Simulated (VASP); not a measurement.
# K (R-3m) in VASP: a series of runs, part 2 of 2

VASP 6.6.1.

**3. Single point, PBE**

This run uses another cell than the first one, of 35.51 Å³/atom.

File INCAR:

```
  PREC = Accurate
  ENCUT = 520
  EDIFF = 1E-7
  ISMEAR = 0
  SIGMA = 0.1
  LREAL = False
  LASPH = True
  NELM = 60
  ALGO = Fast
  ISIF = 2
  LWAVE = False
  LCHARG = False
  GGA = PE
  NBANDS = 20
```

File KPOINTS:

```
Automatic mesh
0
Gamma
  12 12 12
```

File POSCAR:

```
K
1.0
    1.8490389194      1.0675431178      8.9955933056
   -1.8490389194      1.0675431178      8.9955933056
    0.0000000000     -2.1350862357      8.9955933056
K
3
Direct
    0.0000000000      0.0000000000      0.0000000000
    0.7777576819      0.7777576819      0.7777576819
    0.2222423181      0.2222423181      0.2222423181
```

Potentials or basis: VASP PAW PBE potentials, release 64 (K_sv).

On the command line:

```sh
$ cat potpaw_PBE.64/K_sv/POTCAR > POTCAR
$ mpirun -np 1 vasp_std > vasp.out
```

OUTCAR:

```text
PREC = Accurate
   ENCUT = 520
   EDIFF = 1E-7
   ISMEAR = 0
   LREAL = False
   LASPH = True
   NELM = 60
   ISIF = 2
   GGA = PE

 ion  position               nearest neighbor table
   1  0.000  0.000  0.000-   2 3.68   3 3.68   2 3.68   2 3.68   3 3.68   3 3.68
   2  0.778  0.778  0.778-   1 3.68   1 3.68   1 3.68   3 3.68   3 3.68   3 3.68
   3  0.222  0.222  0.222-   1 3.68   1 3.68   1 3.68   2 3.68   2 3.68   2 3.68

  LATTYP: Found a trigonal (rhomboedric) cell.
 ALAT       =     9.2455011846
 COS(alpha) =     0.9200053056

  Lattice vectors:

 A1 = (   1.8490389194,   1.0675431178,   8.9955933056)
 A2 = (  -1.8490389194,   1.0675431178,   8.9955933056)
 A3 = (   0.0000000000,  -2.1350862357,   8.9955933056)

Analysis of symmetry for initial positions (statically):
=====================================================================
 Subroutine PRICEL returns:
 Original cell was already a primitive cell.

 Routine SETGRP: Setting up the symmetry group for a
 trigonal (rhombohedral) supercell.

 Subroutine GETGRP returns: Found 12 space group operations
 (whereof 12 operations were pure point group operations)
 out of a pool of 12 trial point group operations.

The static configuration has the point symmetry D_3d.

Analysis of symmetry for dynamics (positions and initial velocities):
=====================================================================
 Subroutine PRICEL returns:
 Original cell was already a primitive cell.

 Routine SETGRP: Setting up the symmetry group for a
 trigonal (rhombohedral) supercell.

 Subroutine GETGRP returns: Found 12 space group operations
 (whereof 12 operations were pure point group operations)
 out of a pool of 12 trial point group operations.

The dynamic configuration has the point symmetry D_3d.

 Subroutine INISYM returns: Found 12 space group operations
 (whereof 12 operations are pure point group operations),
 and found     1 'primitive' translations

----------------------------------------------------------------------------------------

                                     Primitive cell

  volume of cell :     106.5400

  direct lattice vectors                    reciprocal lattice vectors
     1.849038919  1.067543118  8.995593306     0.270410749  0.156121719  0.037055180
    -1.849038919  1.067543118  8.995593306    -0.270410749  0.156121719  0.037055180
     0.000000000 -2.135086236  8.995593306     0.000000000 -0.312243438  0.037055180

  length of vectors
     9.245501185  9.245501185  9.245501185     0.314434494  0.314434494  0.314434494

  position of ions in fractional coordinates (direct lattice)
     0.000000000  0.000000000  0.000000000
     0.777757682  0.777757682  0.777757682
     0.222242318  0.222242318  0.222242318

  ion indices of the primitive-cell ions
   primitive index   ion index
                 1           1
                 2           2
                 3           3

----------------------------------------------------------------------------------------

 KPOINTS: Automatic mesh

Automatic generation of k-mesh.
 Grid dimensions read from file:
 generate k-points for:   12   12   12

 Generating k-lattice:

  Cartesian coordinates                     Fractional coordinates (reciprocal lattice)
     0.022534229  0.013010143  0.003087932     0.083333333  0.000000000 -0.000000000
    -0.022534229  0.013010143  0.003087932     0.000000000  0.083333333 -0.000000000
     0.000000000 -0.026020287  0.003087932    -0.000000000 -0.000000000  0.083333333

  Length of vectors
     0.026202874  0.026202874  0.026202874

  Shift w.r.t. Gamma in fractional coordinates (k-lattice)
     0.000000000  0.000000000  0.000000000

 Subroutine IBZKPT returns following result:
 ===========================================

 Found    189 irreducible k-points:

 Following reciprocal coordinates:
            Coordinates               Weight
  0.000000  0.000000  0.000000      1.000000
  0.083333 -0.000000  0.000000      6.000000
  0.166667 -0.000000  0.000000      6.000000
  0.250000 -0.000000  0.000000      6.000000
  0.333333  0.000000  0.000000      6.000000
  0.416667 -0.000000 -0.000000      6.000000
[... 16 lines left out ...]
  0.500000  0.166667  0.000000     12.000000
 -0.416667  0.166667  0.000000     12.000000
 [... further k-points ...]
   k-points           NKPTS =    189   k-points in BZ     NKDIM =    189   number of bands    NBANDS=     20
   number of dos      NEDOS =    301   number of ions     NIONS =      3
   total plane-waves  NPLWV = 343000
   dimension x,y,z NGX =    70 NGY =   70 NGZ =   70
   dimension x,y,z NGXF=   140 NGYF=  140 NGZF=  140
   ions per type =               3
   NGX,Y,Z   is equivalent  to a cutoff of  12.59, 12.59, 12.59 a.u.
   NGXF,Y,Z  is equivalent  to a cutoff of  25.17, 25.17, 25.17 a.u.
 SYSTEM =  unknown system
   PREC   = accura    normal or accurate (medium, high low for compatibility)
   ISTART =      0    job   : 0-new  1-cont  2-samecut
   ICHARG =      2    charge: 1-file 2-atom 10-const
   ISPIN  =      1    spin polarized calculation?
   LNONCOLLINEAR =      F non collinear calculations
   LSORBIT =      F    spin-orbit coupling
   LASPH  =      T    aspherical Exc in radial PAW
   ENCUT  =  520.0 eV  38.22 Ry    6.18 a.u.  17.19 17.19 17.19*2*pi/ulx,y,z
   NELM   =     60;   NELMIN=  2; NELMDL= -5     # of ELM steps
   EDIFF  = 0.1E-06   stopping-criterion for ELM
   LREAL  =      F    real-space projection
   EDIFFG = 0.1E-05   stopping-criterion for IOM
   NSW    =      0    number of steps for IOM
   IBRION =     -1    ionic relax: 0-MD 1-quasi-New 2-CG
   NFREE  =      0    steps in history (QN), initial steepest desc. (CG)
   ISIF   =      2    stress and relaxation
   ISYM   =      2    0-nonsym 1-usesym 2-fastsym
   POTIM  = 0.5000    time-step for ionic-motion
   TEBEG  =    0.0;   TEEND  =   0.0 temperature during run
   PSTRESS=    0.0 pullay stress
   NELECT =      27.0000    total number of electrons
   NUPDOWN=      -1.0000    fix difference up-down
   EMIN   =  10.00;   EMAX   =-10.00  energy-range for DOS
   EFERMI =   0.00;   METHOD = LEGACY
   ISMEAR =     0;   SIGMA  =   0.10  broadening in eV -4-tet -1-fermi 0-gaus
   EFERMI_NEDOS =   21; number of points for ismear=-14 and -15
   IALGO  =     68    algorithm
   IMIX   =      4    mixing-type and parameters
     AMIX     =   0.40;   BMIX     =  1.00
     AMIX_MAG =   1.60;   BMIX_MAG =  1.00
  volume/ion in A,a.u.               =      35.51       239.66
  Fermi-wavevector in a.u.,A,eV,Ry     =   1.035997  1.957751 14.602999  1.073290
  Thomas-Fermi vector in A             =   2.170367
   LORBIT       =      0    0 simple, 1 ext, 2 COOP (PROOUT), +10 PAW based schemes
   GGA     = PE    functional components
   LHFCALC =     F    Hartree Fock is set to
   AEXX    =    0.0000 exact exchange contribution
   IVDW    =     0    specifies the selected vdW correction
   LEPSILON=     F    determine dielectric tensor
   LRPA    =     F    only Hartree local field effects (RPA)
 non-spin polarized calculation
 RMM-DIIS sequential band-by-band and
 Gauss-broadening in eV      SIGMA  =   0.10
  energy-cutoff  :      520.00
  volume of cell :      106.54
 maximum number of plane-waves:      2888
 NGX is ok and might be reduce to    70

 number of electron      27.0000000 magnetization

 Free energy of the ion-electron system (eV)
  ---------------------------------------------------
  ext. energy  EPLUGINS =         0.00000000
  ---------------------------------------------------
  free energy    TOTEN  =        -1.10308767 eV

  energy without entropy =       -1.08915605  energy(sigma->0) =       -1.09612186

 E-fermi :   2.3328     XC(G=0):  -7.7771

 val. band max:        2.3318394714   @ k =  -0.2500   0.5000   0.2500
 cond. band min:       2.3358138049   @ k =  -0.4167   0.5000   0.0833
 fundamental gap:      0.0039743334
 Fermi energy:         2.3328341981

 k-point     1 :       0.0000    0.0000    0.0000
  band No.  band energies     occupation
      1     -29.9050      2.00000
      2     -29.8369      2.00000
      3     -29.8360      2.00000
      4     -13.6134      2.00000
      5     -13.6132      2.00000
      6     -13.1579      2.00000
[... 12 lines left out ...]
     19       6.6821      0.00000
[... 513 lines left out ...]
      4     -13.6978      2.00000
      5     -13.6538      2.00000
      6     -13.6004      2.00000
[... 12 lines left out ...]
     19       4.7587      0.00000
     20       4.9513      0.00000

 [... further k-points ...]

------------------------ aborting loop because EDIFF is reached ----------------------------------------

  FORCE on cell =-STRESS in cart. coord.  units (eV):
  Direction    XX          YY          ZZ          XY          YZ          ZX
  --------------------------------------------------------------------------------------
  -------------------------------------------------------------------------------------
  Total        6.6907499      6.6907499      6.6834017      0.0000000     -0.0000000      0.0000000
  in kB      100.6173409    100.6173409    100.5068377      0.0000000     -0.0000000      0.0000000
  external PRESSURE =     100.5805065 kB  Pullay stress =       0.0000000 kB

 VOLUME and BASIS-vectors are now :
 -----------------------------------------------------------------------------
  energy-cutoff  :      520.00
  volume of cell :      106.54
      direct lattice vectors                 reciprocal lattice vectors
     1.849038919  1.067543118  8.995593306     0.270410749  0.156121719  0.037055180
    -1.849038919  1.067543118  8.995593306    -0.270410749  0.156121719  0.037055180
     0.000000000 -2.135086236  8.995593306     0.000000000 -0.312243438  0.037055180

 POSITION                                       TOTAL-FORCE (eV/Angst)
 -----------------------------------------------------------------------------------
      0.00000      0.00000      0.00000         0.000000     -0.000000     -0.000000
      0.00000     -0.00000     20.98918         0.000000      0.000000     -0.000044
      0.00000     -0.00000      5.99760         0.000000     -0.000000      0.000044
 -----------------------------------------------------------------------------------
    total drift:                                0.000000     -0.000000      0.000000

  FREE ENERGIE OF THE ION-ELECTRON SYSTEM (eV)
  ---------------------------------------------------
  free  energy   TOTEN  =        -1.1030876662 eV

  energy  without entropy=       -1.0891560502  energy(sigma->0) =       -1.09612186
```

stdout:

```text
POSCAR found type information on POSCAR K
[... 33 lines left out ...]
 num prob  num prob  num prob  num prob  num prob  num prob  num prob  num prob  num prob  num prob  num prob  num prob  num prob  num prob  num prob  num prob  num prob  num prob  num prob  num prob  num prob  num prob  num prob  num prob  num prob  num prob  num prob  num prob  num prob  num prob  num prob  num prob RMM:  19    -0.110308766622E+01    0.89741E-07   -0.74270E-07 10268   0.417E-03
```

It took 31 min on 1 thread of Intel Xeon 6975P-C (Granite Rapids), shared host; peak memory 0.88 GiB.

Results:

- Free energy: -1.1031 eV
- Pressure: 10.1 GPa
- Band gap on the k mesh: zero (an odd number of electrons rules out a gap without spin polarisation)

Caveat: the cell stands under pressure.

**4. Single point, PBE**

This run uses another cell than the first one, of 43.73 Å³/atom.

File INCAR:

```
SYSTEM = K
  PREC = Accurate
  ENCUT = 520
  EDIFF = 1E-6
  ISMEAR = 0
  SIGMA = 0.1
  LREAL = .False.
  LASPH = .True.
  NELM = 60
  ALGO = Fast
  ISIF = 2
  LWAVE = .False.
  LCHARG = .True.
  GGA = PE
  LELF = .True.
  LVHAR = .True.
  NBANDS = 20
```

File KPOINTS:

```
regular mesh
0
Gamma
  12 12 12
  0 0 0
```

File POSCAR:

```
K
1.0
    1.9814977173      1.1440182403      9.6450154184
   -1.9814977173      1.1440182403      9.6450154184
    0.0000000000     -2.2880364811      9.6450154184
K
3
Direct
    0.0000000000      0.0000000000      0.0000000000
    0.7777591234      0.7777591234      0.7777591234
    0.2222408766      0.2222408766      0.2222408766
```

On the command line:

```sh
$ cat potpaw_PBE.64/K_sv/POTCAR > POTCAR
$ mpirun -np 1 vasp_std > vasp.out
```

Wall time 47 min (1 thread of Intel Xeon 6975P-C (Granite Rapids), shared host); peak memory 1.2 GiB.

The run converged. Its results:

| Property | Result |
| --- | --- |
| Free energy | -2.2170 eV |
| Pressure | 5.0 GPa |
| Band gap on the k mesh | zero (an odd number of electrons rules out a gap without spin polarisation) |

Levels at points of the mesh, in eV from the Fermi level:
```tsv
k point	band 11	band 12	band 13	band 14	band 15	band 16	band 17	band 18
(0.00, 0.00, 0.00)	-15.41	-15.41	-2.98	-1.15	-1.15	2.23	2.24	4.31
(0.50, 0.00, 0.00)	-15.47	-15.45	0.14	0.34	0.42	1.15	1.61	1.82
(0.50, 0.50, 0.00)	-15.47	-15.47	0.25	0.29	0.39	1.15	1.40	1.84
(0.50, 0.50, 0.50)	-15.42	-15.42	-2.47	-2.47	0.19	0.97	3.70	3.73
```

Caveat: the cell stands under pressure.

**5. Summary**

```csv
cell,k mesh,further INCAR settings,gap on the mesh (eV),pressure (GPa)
"a = 7.794 Å, angles 21.2°, 3 atoms, atomic positions A",15 × 15 × 15,ALGO = Fast; EDIFF = 1e-06; NBANDS = 20,none,40.7
"a = 9.246 Å, angles 23.1°, 3 atoms, atomic positions B",12 × 12 × 12,ALGO = Fast; EDIFF = 1e-07; NBANDS = 20,none,10.1
"a = 9.913 Å, angles 23.1°, 3 atoms, atomic positions B",12 × 12 × 12,ALGO = Fast; EDIFF = 1e-06; NBANDS = 20,none,5.0
```

Alike in all rows: task single point; level PBE; potentials or basis VASP PAW PBE potentials, release 64 (K_sv); no spin polarisation; cutoff (eV) 520; smearing gaussian 0.1 eV.

Caveats: the cell stands under pressure.

Total energies depend on the potentials used, so only differences within one code and one set of settings carry meaning.
